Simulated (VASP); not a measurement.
# Si5Ge (P4/mmm) in VASP: a series of runs

The runs below take Si5Ge through single point, relaxation of cell and atoms, with PBE.

Program: VASP 6.6.1. These are calculated values, not measurements. Logs are shortened: lines on timing, memory, paths and dates and some standing lists are left out, and cuts for length are marked.

## (1) The cell of the first run

The structure is tetragonal, space group P4/mmm (No. 123). The conventional cell has a = 5.785 Å, b = 5.785 Å, c = 4.076 Å, α = 90.00°, β = 90.00°, γ = 90.00°. Si (site symmetry m2m) has 3 Si at 2.37 to 2.43 Å and 2 Ge at 2.67 Å within 3.1 Å. Within 3.1 Å of Si (site symmetry 4/mmm) lie 4 Si at 2.37 Å. Ge (site symmetry 4/mmm) has 8 Si at 2.67 Å within 3.5 Å.

The cell was generated, and may not be a known phase.

## (2) Single point, PBE

The input, INCAR:

```
SYSTEM = Si5Ge
PREC = Accurate
ENCUT = 500
EDIFF = 1E-6
ISMEAR = 0
SIGMA = 0.2
LREAL = .False.
LASPH = .True.
NELM = 120
ALGO = Normal
ISIF = 2
LWAVE = .False.
LCHARG = .False.
GGA = PE
NBANDS = 26
GGA_COMPAT = .False.
```

The input, KPOINTS:

```
regular mesh
0
Gamma
  4 4 3
  0 0 0
```

The input, POSCAR:

```
Si5Ge
1.0
    5.7852011377      0.0000000000      0.0000000000
    0.0000000000      5.7852011377      0.0000000000
    0.0000000000      0.0000000000      4.0762745725
Si Ge
5 1
Direct
    0.7898367214      0.7898367214      0.5000000000
    0.2101632786      0.2101632786      0.5000000000
    0.2101632786      0.7898367214      0.5000000000
    0.7898367214      0.2101632786      0.5000000000
    0.5000000000      0.5000000000      0.5000000000
    0.0000000000      0.0000000000      0.0000000000
```

Potentials or basis: VASP PAW PBE potentials, release 64 (Si, Ge_d).

Run with:

```bash
$ cat potpaw_PBE.64/Si/POTCAR potpaw_PBE.64/Ge_d/POTCAR > POTCAR
$ mpirun -np 1 vasp_std > vasp.out
```

OUTCAR:

```text
SYSTEM = Si5Ge
   PREC = Accurate
   ENCUT = 500
   EDIFF = 1E-6
   ISMEAR = 0
   LREAL = .False.
   LASPH = .True.
   NELM = 120
   ISIF = 2
   GGA = PE

 ion  position               nearest neighbor table
   1  0.790  0.790  0.500-   5 2.37   4 2.43   3 2.43   6 2.67   6 2.67
   2  0.210  0.210  0.500-   5 2.37   4 2.43   3 2.43   6 2.67   6 2.67
   3  0.210  0.790  0.500-   5 2.37   2 2.43   1 2.43   6 2.67   6 2.67
   4  0.790  0.210  0.500-   5 2.37   2 2.43   1 2.43   6 2.67   6 2.67
   5  0.500  0.500  0.500-   1 2.37   2 2.37   3 2.37   4 2.37
   6  0.000  0.000  0.000-   1 2.67   2 2.67   3 2.67   4 2.67   1 2.67   2 2.67   3 2.67   4 2.67

  LATTYP: Found a simple tetragonal cell.
 ALAT       =     5.7852011377
 C/A-ratio  =     0.7046037770

  Lattice vectors:

 A1 = (   5.7852011377,   0.0000000000,   0.0000000000)
 A2 = (   0.0000000000,   5.7852011377,   0.0000000000)
 A3 = (   0.0000000000,   0.0000000000,   4.0762745725)

Analysis of symmetry for initial positions (statically):
=====================================================================
 Subroutine PRICEL returns:
 Original cell was already a primitive cell.

 Routine SETGRP: Setting up the symmetry group for a
 simple tetragonal supercell.

 Subroutine GETGRP returns: Found 16 space group operations
 (whereof 16 operations were pure point group operations)
 out of a pool of 16 trial point group operations.

The static configuration has the point symmetry D_4h.

Analysis of symmetry for dynamics (positions and initial velocities):
=====================================================================
 Subroutine PRICEL returns:
 Original cell was already a primitive cell.

 Routine SETGRP: Setting up the symmetry group for a
 simple tetragonal supercell.

 Subroutine GETGRP returns: Found 16 space group operations
 (whereof 16 operations were pure point group operations)
 out of a pool of 16 trial point group operations.

The dynamic configuration has the point symmetry D_4h.

 Subroutine INISYM returns: Found 16 space group operations
 (whereof 16 operations are pure point group operations),
 and found     1 'primitive' translations

----------------------------------------------------------------------------------------

                                     Primitive cell

  volume of cell :     136.4270

  direct lattice vectors                    reciprocal lattice vectors
     5.785201138  0.000000000  0.000000000     0.172854837  0.000000000  0.000000000
     0.000000000  5.785201138  0.000000000     0.000000000  0.172854837  0.000000000
     0.000000000  0.000000000  4.076274573     0.000000000  0.000000000  0.245322042

  length of vectors
     5.785201138  5.785201138  4.076274573     0.172854837  0.172854837  0.245322042

  position of ions in fractional coordinates (direct lattice)
     0.789836721  0.789836721  0.500000000
     0.210163279  0.210163279  0.500000000
     0.210163279  0.789836721  0.500000000
     0.789836721  0.210163279  0.500000000
     0.500000000  0.500000000  0.500000000
     0.000000000  0.000000000  0.000000000

  ion indices of the primitive-cell ions
   primitive index   ion index
                 1           1
                 2           2
                 3           3
                 4           4
                 5           5
                 6           6

----------------------------------------------------------------------------------------

 KPOINTS: regular mesh

Automatic generation of k-mesh.
 Grid dimensions read from file:
 generate k-points for:    4    4    3

 Generating k-lattice:

  Cartesian coordinates                     Fractional coordinates (reciprocal lattice)
     0.043213709  0.000000000  0.000000000     0.250000000  0.000000000  0.000000000
     0.000000000  0.043213709  0.000000000     0.000000000  0.250000000  0.000000000
     0.000000000  0.000000000  0.081774014     0.000000000  0.000000000  0.333333333

  Length of vectors
     0.043213709  0.043213709  0.081774014

  Shift w.r.t. Gamma in fractional coordinates (k-lattice)
     0.000000000  0.000000000  0.000000000

 Subroutine IBZKPT returns following result:
 ===========================================

 Found     12 irreducible k-points:

 Following reciprocal coordinates:
            Coordinates               Weight
  0.000000  0.000000  0.000000      1.000000
  0.250000  0.000000  0.000000      4.000000
  0.500000  0.000000  0.000000      2.000000
  0.250000  0.250000  0.000000      4.000000
  0.500000  0.250000  0.000000      4.000000
  0.500000  0.500000  0.000000      1.000000
  0.000000  0.000000  0.333333      2.000000
  0.250000  0.000000  0.333333      8.000000
  0.500000  0.000000  0.333333      4.000000
  0.250000  0.250000  0.333333      8.000000
  0.500000  0.250000  0.333333      8.000000
  0.500000  0.500000  0.333333      2.000000
   k-points           NKPTS =     12   k-points in BZ     NKDIM =     12   number of bands    NBANDS=     26
   number of dos      NEDOS =    301   number of ions     NIONS =      6
   total plane-waves  NPLWV =  52920
   dimension x,y,z NGX =    42 NGY =   42 NGZ =   30
   dimension x,y,z NGXF=    84 NGYF=   84 NGZF=   60
   ions per type =               5   1
   NGX,Y,Z   is equivalent  to a cutoff of  12.07, 12.07, 12.24 a.u.
   NGXF,Y,Z  is equivalent  to a cutoff of  24.14, 24.14, 24.47 a.u.
 SYSTEM =  Si5Ge
   PREC   = accura    normal or accurate (medium, high low for compatibility)
   ISTART =      0    job   : 0-new  1-cont  2-samecut
   ICHARG =      2    charge: 1-file 2-atom 10-const
   ISPIN  =      1    spin polarized calculation?
   LNONCOLLINEAR =      F non collinear calculations
   LSORBIT =      F    spin-orbit coupling
   LASPH  =      T    aspherical Exc in radial PAW
   ENCUT  =  500.0 eV  36.75 Ry    6.06 a.u.  10.55 10.55  7.43*2*pi/ulx,y,z
   NELM   =    120;   NELMIN=  2; NELMDL= -5     # of ELM steps
   EDIFF  = 0.1E-05   stopping-criterion for ELM
   LREAL  =      F    real-space projection
   EDIFFG = 0.1E-04   stopping-criterion for IOM
   NSW    =      0    number of steps for IOM
   IBRION =     -1    ionic relax: 0-MD 1-quasi-New 2-CG
   NFREE  =      0    steps in history (QN), initial steepest desc. (CG)
   ISIF   =      2    stress and relaxation
   ISYM   =      2    0-nonsym 1-usesym 2-fastsym
   POTIM  = 0.5000    time-step for ionic-motion
   TEBEG  =    0.0;   TEEND  =   0.0 temperature during run
   PSTRESS=    0.0 pullay stress
   NELECT =      34.0000    total number of electrons
   NUPDOWN=      -1.0000    fix difference up-down
   EMIN   =  10.00;   EMAX   =-10.00  energy-range for DOS
   EFERMI =   0.00;   METHOD = LEGACY
   ISMEAR =     0;   SIGMA  =   0.20  broadening in eV -4-tet -1-fermi 0-gaus
   EFERMI_NEDOS =   21; number of points for ismear=-14 and -15
   IALGO  =     38    algorithm
   IMIX   =      4    mixing-type and parameters
     AMIX     =   0.40;   BMIX     =  1.00
     AMIX_MAG =   1.60;   BMIX_MAG =  1.00
  volume/ion in A,a.u.               =      22.74       153.44
  Fermi-wavevector in a.u.,A,eV,Ry     =   1.030230  1.946853 14.440879  1.061375
  Thomas-Fermi vector in A             =   2.164318
   LORBIT       =      0    0 simple, 1 ext, 2 COOP (PROOUT), +10 PAW based schemes
   GGA     = PE    functional components
   LHFCALC =     F    Hartree Fock is set to
   AEXX    =    0.0000 exact exchange contribution
   IVDW    =     0    specifies the selected vdW correction
   LEPSILON=     F    determine dielectric tensor
   LRPA    =     F    only Hartree local field effects (RPA)
 non-spin polarized calculation
 Gauss-broadening in eV      SIGMA  =   0.20
  energy-cutoff  :      500.00
  volume of cell :      136.43
 maximum number of plane-waves:      3500
   NGX = 21   NGY = 21   NGZ = 15

 number of electron      34.0000015 magnetization

 Free energy of the ion-electron system (eV)
  ---------------------------------------------------
  ext. energy  EPLUGINS =         0.00000000
  ---------------------------------------------------
  free energy    TOTEN  =       -27.82035397 eV

  energy without entropy =      -27.76277355  energy(sigma->0) =      -27.79156376

 E-fermi :   5.1918     XC(G=0):  -9.0251

 val. band max:        5.1618025666   @ k =   0.5000   0.2500   0.0000
 cond. band min:       5.2415451415   @ k =   0.5000   0.0000   0.3333
 fundamental gap:      0.0797425749
 Fermi energy:         5.1917622446

 k-point     1 :       0.0000    0.0000    0.0000
  band No.  band energies     occupation
      1     -20.0532      2.00000
      2     -20.0471      2.00000
      3     -20.0471      2.00000
      4     -20.0075      2.00000
      5     -19.9974      2.00000
      6      -7.9945      2.00000
[... 18 lines left out ...]
     25      10.2019      0.00000
     26      10.2056      0.00000

 k-point     2 :       0.2500    0.0000    0.0000
  band No.  band energies     occupation
      1     -20.0532      2.00000
      2     -20.0471      2.00000
      3     -20.0471      2.00000
      4     -20.0075      2.00000
      5     -19.9973      2.00000
      6      -7.8773      2.00000
[... 18 lines left out ...]
     25       9.5804      0.00000
     26       9.8785      0.00000

 k-point     3 :       0.5000    0.0000    0.0000
  band No.  band energies     occupation
      1     -20.0532      2.00000
      2     -20.0471      2.00000
      3     -20.0471      2.00000
      4     -20.0075      2.00000
      5     -19.9973      2.00000
      6      -7.7336      2.00000
[... 18 lines left out ...]
     25       8.0427      0.00000
     26       8.8003      0.00000

 k-point     4 :       0.2500    0.2500    0.0000
  band No.  band energies     occupation
      1     -20.0532      2.00000
      2     -20.0471      2.00000
      3     -20.0471      2.00000
      4     -20.0075      2.00000
      5     -19.9973      2.00000
      6      -7.7787      2.00000
[... 18 lines left out ...]
     25       8.4436      0.00000
     26       9.9567      0.00000

 k-point     5 :       0.5000    0.2500    0.0000
  band No.  band energies     occupation
      1     -20.0532      2.00000
      2     -20.0471      2.00000
      3     -20.0471      2.00000
      4     -20.0075      2.00000
      5     -19.9973      2.00000
      6      -7.6632      2.00000
[... 18 lines left out ...]
     25       8.8159      0.00000
     26       9.3012      0.00000

 k-point     6 :       0.5000    0.5000    0.0000
  band No.  band energies     occupation
      1     -20.0532      2.00000
      2     -20.0471      2.00000
      3     -20.0471      2.00000
      4     -20.0075      2.00000
      5     -19.9973      2.00000
      6      -7.5856      2.00000
[... 18 lines left out ...]
     25       9.1421      0.00000
     26      10.4027      0.00000

 k-point     7 :       0.0000    0.0000    0.3333
  band No.  band energies     occupation
      1     -20.0497      2.00000
      2     -20.0497      2.00000
      3     -20.0457      2.00000
      4     -20.0072      2.00000
      5     -19.9972      2.00000
      6      -7.2287      2.00000
[... 18 lines left out ...]
     25       9.7890      0.00000
     26       9.7890      0.00000

 k-point     8 :       0.2500    0.0000    0.3333
  band No.  band energies     occupation
      1     -20.0497      2.00000
      2     -20.0497      2.00000
      3     -20.0457      2.00000
      4     -20.0073      2.00000
      5     -19.9971      2.00000
      6      -7.0812      2.00000
[... 18 lines left out ...]
     25       9.6607      0.00000
     26      10.2385      0.00000

 k-point     9 :       0.5000    0.0000    0.3333
  band No.  band energies     occupation
      1     -20.0497      2.00000
      2     -20.0497      2.00000
      3     -20.0456      2.00000
      4     -20.0073      2.00000
      5     -19.9971      2.00000
      6      -6.8837      2.00000
[... 18 lines left out ...]
     25      10.1755      0.00000
     26      10.1983      0.00000

 k-point    10 :       0.2500    0.2500    0.3333
  band No.  band energies     occupation
      1     -20.0497      2.00000
      2     -20.0497      2.00000
      3     -20.0456      2.00000
      4     -20.0073      2.00000
      5     -19.9971      2.00000
      6      -6.9561      2.00000
[... 18 lines left out ...]
     25       8.9946      0.00000
     26       9.6065      0.00000

 k-point    11 :       0.5000    0.2500    0.3333
  band No.  band energies     occupation
      1     -20.0497      2.00000
      2     -20.0497      2.00000
      3     -20.0456      2.00000
      4     -20.0073      2.00000
      5     -19.9971      2.00000
      6      -6.7998      2.00000
[... 18 lines left out ...]
     25       9.3951      0.00000
     26      10.0511      0.00000

 k-point    12 :       0.5000    0.5000    0.3333
  band No.  band energies     occupation
      1     -20.0497      2.00000
      2     -20.0497      2.00000
      3     -20.0456      2.00000
      4     -20.0073      2.00000
      5     -19.9971      2.00000
      6      -6.7051      2.00000
[... 18 lines left out ...]
     25       9.0674      0.00000
     26       9.3885      0.00000

------------------------ aborting loop because EDIFF is reached ----------------------------------------

  FORCE on cell =-STRESS in cart. coord.  units (eV):
  Direction    XX          YY          ZZ          XY          YZ          ZX
  --------------------------------------------------------------------------------------
  -------------------------------------------------------------------------------------
  Total        0.3520802      0.3520802     -0.6532275      0.0000000     -0.0000000      0.0000000
  in kB        4.1347749      4.1347749     -7.6714015      0.0000000     -0.0000000      0.0000000
  external PRESSURE =       0.1993827 kB  Pullay stress =       0.0000000 kB

 VOLUME and BASIS-vectors are now :
 -----------------------------------------------------------------------------
  energy-cutoff  :      500.00
  volume of cell :      136.43
      direct lattice vectors                 reciprocal lattice vectors
     5.785201138  0.000000000  0.000000000     0.172854837  0.000000000  0.000000000
     0.000000000  5.785201138  0.000000000     0.000000000  0.172854837  0.000000000
     0.000000000  0.000000000  4.076274573     0.000000000  0.000000000  0.245322042

 POSITION                                       TOTAL-FORCE (eV/Angst)
 -----------------------------------------------------------------------------------
      4.56936      4.56936      2.03814         0.044267      0.044267      0.000000
      1.21584      1.21584      2.03814        -0.044267     -0.044267      0.000000
      1.21584      4.56936      2.03814        -0.044267      0.044267      0.000000
      4.56936      1.21584      2.03814         0.044267     -0.044267     -0.000000
      2.89260      2.89260      2.03814         0.000000      0.000000      0.000000
      0.00000      0.00000      0.00000         0.000000      0.000000      0.000000
 -----------------------------------------------------------------------------------
    total drift:                               -0.000000     -0.000000     -0.000000

  FREE ENERGIE OF THE ION-ELECTRON SYSTEM (eV)
  ---------------------------------------------------
  free  energy   TOTEN  =       -27.8203539737 eV

  energy  without entropy=      -27.7627735460  energy(sigma->0) =      -27.79156376
```

Wall time 37 s (1 thread of Intel Xeon 8481C, shared host); peak memory 0.23 GiB.

Results:

| Item | Value |
| --- | --- |
| Free energy | -27.8204 eV |
| Pressure | 0.0 GPa |
| Largest force | 0.063 eV/Å |
| Band gap on the k mesh | zero (bands 17 and 18 overlap by 1.25 eV) |

Forces in eV/Å, atoms in the order of the input:
```
Si   0.044  0.044  0.000
Si  -0.044 -0.044  0.000
Si  -0.044  0.044  0.000
Si   0.044 -0.044  0.000
Si   0.000  0.000  0.000
Ge   0.000  0.000  0.000
```

Stress tensor (GPa, compression positive):
```
 0.41  0.00  0.00
 0.00  0.41  0.00
 0.00  0.00 -0.77
```

Caveat: the k points lie up to 0.51 Å⁻¹ apart, too coarse for converged energies and pressures of a metal.

## (3) Relaxation of cell and atoms, PBE

This run uses another cell than the first one, of 16.08 Å³/atom.

The input, INCAR:

```
SYSTEM = Si5Ge
ALGO = Normal
EDIFF = 1E-7
EDIFFG = -0.08
ENCUT = 500
GGA = PE
GGA_COMPAT = .FALSE.
IBRION = 2
ISIF = 3
ISMEAR = 0
LASPH = .TRUE.
LCHARG = .FALSE.
LREAL = .FALSE.
LWAVE = .FALSE.
NELM = 120
NELMIN = 4
NSW = 36
PREC = Accurate
SIGMA = 0.2
```

The input, KPOINTS:

```
k-points
0
G
  3 3 5
  0 0 0
```

The input, POSCAR:

```
Si5Ge
1.0
    5.2471416400      0.0000000000      0.0000000000
    0.0000000000      5.2471416400      0.0000000000
    0.0000000000      0.0000000000      3.5051704800
Si Ge
5 1
Direct
    0.2422673700      0.2422673700      0.0000000000
    0.7577326300      0.7577326300      0.0000000000
    0.7577326300      0.2422673700      0.0000000000
    0.2422673700      0.7577326300      0.0000000000
    0.0000000000      0.0000000000      0.0000000000
    0.5000000000      0.5000000000      0.0000000000
```

Potentials or basis: VASP PAW PBE potentials, release 64 (Si, Ge_d).

Run with:

```bash
$ cat potpaw_PBE.64/Si/POTCAR potpaw_PBE.64/Ge_d/POTCAR > POTCAR
$ mpirun -np 1 vasp_std > vasp.out
```

Run time: 2.5 min. Hardware: 1 thread of Intel Xeon (Emerald Rapids), shared host; peak memory 0.21 GiB.

The run converged. Its results:

| Property | Result |
| --- | --- |
| Free energy | -27.6895 eV |
| Relaxed volume | 20.67 Å³/atom |
| Relaxed cell | a = 7.071 Å, b = 7.071 Å, c = 2.480 Å, α = 90.00°, β = 90.00°, γ = 90.00° |
| Space group after relaxing (to 0.1 Å) | P4/mmm (No. 123) |
| Energy gained by relaxing | 3540.2 meV/atom |
| Ionic steps | 14 |
| Pressure after relaxing | -0.5 GPa |
| Largest force after relaxing | 0.005 eV/Å |
| Band gap on the k mesh | zero (bands 17 and 18 overlap by 1.38 eV) |

Forces on the atoms (eV/Å):
```
Si   0.004  0.004  0.000
Si  -0.004 -0.004  0.000
Si  -0.004  0.004  0.000
Si   0.004 -0.004  0.000
Si   0.000  0.000  0.000
Ge   0.000  0.000  0.000
```

Step by step:
| step | energy change (eV) | largest force (eV/Å) | pressure (GPa) | volume (Å³) |
| --- | --- | --- | --- | --- |
| 1 | 0.0000 | 3.5072 | 96.02 | 96.51 |
| 2 | -9.1671 | 0.2932 | -16.77 | 276.78 |
| 3 | -17.2477 | 1.0467 | -5.06 | 169.45 |
| 4 | -17.3090 | 1.1412 | -4.27 | 166.18 |
| 5 | -17.3459 | 1.2857 | -2.87 | 161.24 |
| 6 | -17.3425 | 1.2428 | -3.31 | 162.70 |
| 7 | -18.1966 | 0.7441 | -4.71 | 153.88 |
| 8 | -21.0486 | 0.9918 | -0.20 | 124.98 |
| 9 | -20.9335 | 0.6995 | -3.17 | 129.08 |
| 10 | -21.0487 | 0.9300 | -0.90 | 125.86 |
| 11 | -21.0249 | 0.4405 | 2.41 | 120.52 |
| 12 | -21.1307 | 0.7152 | 0.60 | 123.33 |
| 13 | -21.2368 | 0.1544 | -0.37 | 123.88 |
| 14 | -21.2414 | 0.0054 | -0.55 | 124.02 |

Final structure:
```xyz
6
Lattice="7.0709 0.0000 0.0000 0.0000 7.0709 0.0000 0.0000 0.0000 2.4805" Properties=species:S:1:pos:R:3 pbc="T T T"
Si    1.7377    1.7377    0.0000
Si    5.3332    5.3332    0.0000
Si    5.3332    1.7377    0.0000
Si    1.7377    5.3332    0.0000
Si    0.0000    0.0000    0.0000
Ge    3.5355    3.5355    0.0000
```

Levels at points of the mesh, in eV from the Fermi level:
| k point | band 13 | band 14 | band 15 | band 16 | band 17 | band 18 | band 19 | band 20 | band 21 |
| --- | --- | --- | --- | --- | --- | --- | --- | --- | --- |
| (0.00, 0.00, 0.00) | -5.51 | -3.89 | 0.05 | 0.07 | 0.07 | 0.97 | 0.97 | 1.93 | 2.28 |

Caveat: the k points lie up to 0.51 Å⁻¹ apart in the final cell, too coarse for converged energies and pressures of a metal; the volume moved by over 15 % at a fixed basis, so the end points are rough.

The gap in the log of VASP goes by the Fermi energy; the results here count the filled bands.